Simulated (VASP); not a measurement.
# SiC (Cmm2) in VASP: notebook, part 2 of 2

VASP 6.6.1. The steps go on from the part before.

## (3) Single point, r2SCAN (atom 1 (Si) moved +0.240 Å along Cartesian [0 1 0])

Contents of POSCAR:

```
SiC
1.0
    4.3480000000      0.0000000000      0.0000000000
    0.0000000000     -4.3480000000      0.0000000000
    0.0000000000      0.0000000000     -4.3480000000
Si C
4 4
Direct
    0.0000000000      0.4448022079      0.5000000000
    0.5000000000      0.0000000000      0.5000000000
    0.5000000000      0.5000000000      0.0000000000
    0.0000000000      0.0000000000      0.0000000000
    0.7500000000      0.7500000000      0.7500000000
    0.2500000000      0.2500000000      0.7500000000
    0.2500000000      0.7500000000      0.2500000000
    0.7500000000      0.2500000000      0.2500000000
```

Contents of INCAR.step1:

```
SYSTEM = SiC
PREC = Accurate
ENCUT = 520
ISMEAR = 0
SIGMA = 0.05
LREAL = .False.
LASPH = .True.
NELM = 60
NBANDS = 26
GGA = PE
ALGO = Normal
EDIFF = 1E-4
LWAVE = .True.
LCHARG = .False.
```

Contents of INCAR.step2:

```
SYSTEM = SiC
PREC = Accurate
ENCUT = 520
EDIFF = 1E-7
ISMEAR = 0
SIGMA = 0.05
LREAL = .False.
LASPH = .True.
NELM = 60
ALGO = Normal
ISIF = 2
LWAVE = .False.
LCHARG = .True.
METAGGA = R2SCAN
LMIXTAU = .True.
LELF = .True.
LVHAR = .True.
NBANDS = 26
ISTART = 1
```

Contents of KPOINTS:

```
regular mesh
0
Gamma
  6 6 6
  0 0 0
```

Potentials or basis: VASP PAW PBE potentials, release 64 (Si, C).

Run with:

```console
> cat potpaw_PBE.64/Si/POTCAR potpaw_PBE.64/C/POTCAR > POTCAR
> cp INCAR.step1 INCAR
> mpirun -np 1 vasp_std > vasp.out
> cp INCAR.step2 INCAR
> mpirun -np 1 vasp_std > vasp.out
```

OUTCAR:

```text
SYSTEM = SiC
   PREC = Accurate
   ENCUT = 520
   EDIFF = 1E-7
   ISMEAR = 0
   LREAL = .False.
   LASPH = .True.
   NELM = 60
   ISIF = 2
   METAGGA = R2SCAN
   ISTART = 1

 ion  position               nearest neighbor table
   1  0.000  0.445  0.500-   6 1.76   8 1.76   7 2.03   5 2.03   2 2.91   4 2.91   4 2.91   2 2.91
                             3 3.08   3 3.08   3 3.08   3 3.08
   2  0.500  0.000  0.500-   5 1.88   6 1.88   7 1.88   8 1.88   1 2.91   1 2.91   4 3.07   3 3.07
                             4 3.07   3 3.07   3 3.07   3 3.07   4 3.07   4 3.07
   3  0.500  0.500  0.000-   5 1.88   6 1.88   7 1.88   8 1.88   2 3.07   4 3.07   2 3.07   2 3.07
                             4 3.07   2 3.07   4 3.07   4 3.07   1 3.08   1 3.08   1 3.08   1 3.08
   4  0.000  0.000  0.000-   5 1.88   6 1.88   7 1.88   8 1.88   1 2.91   1 2.91   3 3.07   2 3.07
                             2 3.07   3 3.07   2 3.07   3 3.07   2 3.07   3 3.07
   5  0.750  0.750  0.750-   2 1.88   3 1.88   4 1.88   1 2.03
   6  0.250  0.250  0.750-   1 1.76   2 1.88   3 1.88   4 1.88
   7  0.250  0.750  0.250-   2 1.88   3 1.88   4 1.88   1 2.03
   8  0.750  0.250  0.250-   1 1.76   2 1.88   3 1.88   4 1.88

  LATTYP: Found a simple cubic cell.
 ALAT       =     4.3480000000

  Lattice vectors:

 A1 = (   4.3480000000,   0.0000000000,   0.0000000000)
 A2 = (   0.0000000000,  -4.3480000000,   0.0000000000)
 A3 = (   0.0000000000,   0.0000000000,  -4.3480000000)

Analysis of symmetry for initial positions (statically):
=====================================================================
 Subroutine PRICEL returns:
 Original cell was already a primitive cell.

 Routine SETGRP: Setting up the symmetry group for a
 simple cubic supercell.

 Subroutine GETGRP returns: Found  4 space group operations
 (whereof  2 operations were pure point group operations)
 out of a pool of 48 trial point group operations.

The static configuration has the point symmetry C_2 .
 The point group associated with its full space group is C_2v.

Analysis of symmetry for dynamics (positions and initial velocities):
=====================================================================
 Subroutine PRICEL returns:
 Original cell was already a primitive cell.

 Routine SETGRP: Setting up the symmetry group for a
 simple cubic supercell.

 Subroutine GETGRP returns: Found  4 space group operations
 (whereof  2 operations were pure point group operations)
 out of a pool of 48 trial point group operations.

The dynamic configuration has the point symmetry C_2 .
 The point group associated with its full space group is C_2v.

 Subroutine INISYM returns: Found  4 space group operations
 (whereof  2 operations are pure point group operations),
 and found     1 'primitive' translations

----------------------------------------------------------------------------------------

                                     Primitive cell

  volume of cell :      82.1994

  direct lattice vectors                    reciprocal lattice vectors
     4.348000000  0.000000000  0.000000000     0.229990800  0.000000000  0.000000000
     0.000000000 -4.348000000  0.000000000     0.000000000 -0.229990800  0.000000000
     0.000000000  0.000000000 -4.348000000     0.000000000  0.000000000 -0.229990800

  length of vectors
[... 73 lines left out ...]
  0.333333  0.000000  0.500000      4.000000
  0.500000  0.500000  0.000000      2.000000
 [... further k-points ...]
   k-points           NKPTS =     52   k-points in BZ     NKDIM =     52   number of bands    NBANDS=     26
   number of dos      NEDOS =    301   number of ions     NIONS =      8
   total plane-waves  NPLWV =  32768
   dimension x,y,z NGX =    32 NGY =   32 NGZ =   32
   dimension x,y,z NGXF=    64 NGYF=   64 NGZF=   64
   ions per type =               4   4
   NGX,Y,Z   is equivalent  to a cutoff of  12.24, 12.24, 12.24 a.u.
   NGXF,Y,Z  is equivalent  to a cutoff of  24.47, 24.47, 24.47 a.u.
 SYSTEM =  SiC
   PREC   = accura    normal or accurate (medium, high low for compatibility)
   ISTART =      1    job   : 0-new  1-cont  2-samecut
   ICHARG =      0    charge: 1-file 2-atom 10-const
   ISPIN  =      1    spin polarized calculation?
   LNONCOLLINEAR =      F non collinear calculations
   LSORBIT =      F    spin-orbit coupling
   LASPH  =      T    aspherical Exc in radial PAW
   ENCUT  =  520.0 eV  38.22 Ry    6.18 a.u.   8.08  8.08  8.08*2*pi/ulx,y,z
   NELM   =     60;   NELMIN=  2; NELMDL=  0     # of ELM steps
   EDIFF  = 0.1E-06   stopping-criterion for ELM
   LREAL  =      F    real-space projection
   EDIFFG = 0.1E-05   stopping-criterion for IOM
   NSW    =      0    number of steps for IOM
   IBRION =     -1    ionic relax: 0-MD 1-quasi-New 2-CG
   NFREE  =      0    steps in history (QN), initial steepest desc. (CG)
   ISIF   =      2    stress and relaxation
   ISYM   =      2    0-nonsym 1-usesym 2-fastsym
   POTIM  = 0.5000    time-step for ionic-motion
   TEBEG  =    0.0;   TEEND  =   0.0 temperature during run
   PSTRESS=    0.0 pullay stress
   NELECT =      32.0000    total number of electrons
   NUPDOWN=      -1.0000    fix difference up-down
   EMIN   =  10.00;   EMAX   =-10.00  energy-range for DOS
   EFERMI =   0.00;   METHOD = LEGACY
   ISMEAR =     0;   SIGMA  =   0.05  broadening in eV -4-tet -1-fermi 0-gaus
   EFERMI_NEDOS =   21; number of points for ismear=-14 and -15
   IALGO  =     38    algorithm
   IMIX   =      4    mixing-type and parameters
     AMIX     =   0.40;   BMIX     =  1.00
     AMIX_MAG =   1.60;   BMIX_MAG =  1.00
  volume/ion in A,a.u.               =      10.27        69.34
  Fermi-wavevector in a.u.,A,eV,Ry     =   1.195369  2.258920 19.441458  1.428907
  Thomas-Fermi vector in A             =   2.331336
   LORBIT       =      0    0 simple, 1 ext, 2 COOP (PROOUT), +10 PAW based schemes
   METAGGA = R2SCAN    functional components
   LHFCALC =     F    Hartree Fock is set to
   AEXX    =    0.0000 exact exchange contribution
   IVDW    =     0    specifies the selected vdW correction
   LEPSILON=     F    determine dielectric tensor
   LRPA    =     F    only Hartree local field effects (RPA)
 non-spin polarized calculation
 Gauss-broadening in eV      SIGMA  =   0.05
  energy-cutoff  :      520.00
  volume of cell :       82.20
 maximum number of plane-waves:      2272
   NGX = 17   NGY = 17   NGZ = 17

 number of electron      32.0000007 magnetization

 Free energy of the ion-electron system (eV)
  ---------------------------------------------------
  ext. energy  EPLUGINS =         0.00000000
  ---------------------------------------------------
  free energy    TOTEN  =       -76.55485092 eV

  energy without entropy =      -76.55485092  energy(sigma->0) =      -76.55485092

 E-fermi :   8.7019     XC(G=0): -11.9648

 val. band max:        8.4334449055   @ k =   0.0000   0.0000   0.0000
 cond. band min:       9.1263745637   @ k =   0.0000   0.0000   0.0000
 fundamental gap:      0.6929296583
 Fermi energy:         8.7019306456

 k-point     1 :       0.0000    0.0000    0.0000
  band No.  band energies     occupation
      1      -8.2637      2.00000
      2      -3.5638      2.00000
      3      -3.1046      2.00000
      4      -2.6578      2.00000
      5      -0.1218      2.00000
      6      -0.0763      2.00000
[... 685 lines left out ...]
     25      17.6902      0.00000
     26      17.7601      0.00000

 [... further k-points ...]

------------------------ aborting loop because EDIFF is reached ----------------------------------------

  FORCE on cell =-STRESS in cart. coord.  units (eV):
  Direction    XX          YY          ZZ          XY          YZ          ZX
  --------------------------------------------------------------------------------------
  -------------------------------------------------------------------------------------
  Total        2.2532548      0.3111414      2.2532548      0.0000000      0.0000000     -2.1015036
  in kB       43.9189843      6.0645663     43.9189843      0.0000000      0.0000000    -40.9611482
  external PRESSURE =      31.3008450 kB  Pullay stress =       0.0000000 kB

 VOLUME and BASIS-vectors are now :
 -----------------------------------------------------------------------------
  energy-cutoff  :      520.00
  volume of cell :       82.20
      direct lattice vectors                 reciprocal lattice vectors
     4.348000000  0.000000000  0.000000000     0.229990800  0.000000000  0.000000000
     0.000000000 -4.348000000  0.000000000     0.000000000 -0.229990800  0.000000000
     0.000000000  0.000000000 -4.348000000     0.000000000  0.000000000 -0.229990800

 POSITION                                       TOTAL-FORCE (eV/Angst)
 -----------------------------------------------------------------------------------
      0.00000     -1.93400     -2.17400         0.000000     -6.143077      0.000000
      2.17400      0.00000     -2.17400         0.000000      1.364322      0.000000
      2.17400     -2.17400      0.00000         0.000000     -1.137146      0.000000
      0.00000      0.00000      0.00000         0.000000      1.364322      0.000000
      3.26100     -3.26100     -3.26100         0.333635      0.909758      0.333635
      1.08700     -1.08700     -3.26100         1.037525      1.366031     -1.037525
      1.08700     -3.26100     -1.08700        -0.333635      0.909758     -0.333635
      3.26100     -1.08700     -1.08700        -1.037525      1.366031      1.037525
 -----------------------------------------------------------------------------------
    total drift:                               -0.000000      0.000054      0.000000

  FREE ENERGIE OF THE ION-ELECTRON SYSTEM (eV)
  ---------------------------------------------------
  free  energy   TOTEN  =       -76.5548509187 eV

  energy  without entropy=      -76.5548509187  energy(sigma->0) =      -76.55485092
```

It took 4.9 min on 1 thread of AMD EPYC 7R13 (Zen 3), shared host; peak memory 0.2 GiB.

Results:

* Free energy: -76.5549 eV
* Pressure: 3.1 GPa
* Largest force: 6.143 eV/Å
* Band gap on the k mesh: 0.69 eV

Forces on the atoms (eV/Å):
```
Si   0.000 -6.143  0.000
Si   0.000  1.364  0.000
Si   0.000 -1.137  0.000
Si   0.000  1.364  0.000
C    0.334  0.910  0.334
C    1.038  1.366 -1.038
C   -0.334  0.910 -0.334
C   -1.038  1.366  1.038
```

Stress tensor (GPa, compression positive):
```
 4.39  0.00 -4.10
 0.00  0.61  0.00
-4.10  0.00  4.39
```

Caveat: the cell differs from its parent crystal (atom 1 (Si) moved +0.240 Å along Cartesian [0 1 0]); the cell stands under pressure; semilocal functionals underestimate gaps, and a narrow one can read as zero; the PAW data sets were made with another functional, which shifts forces and pressure a little.
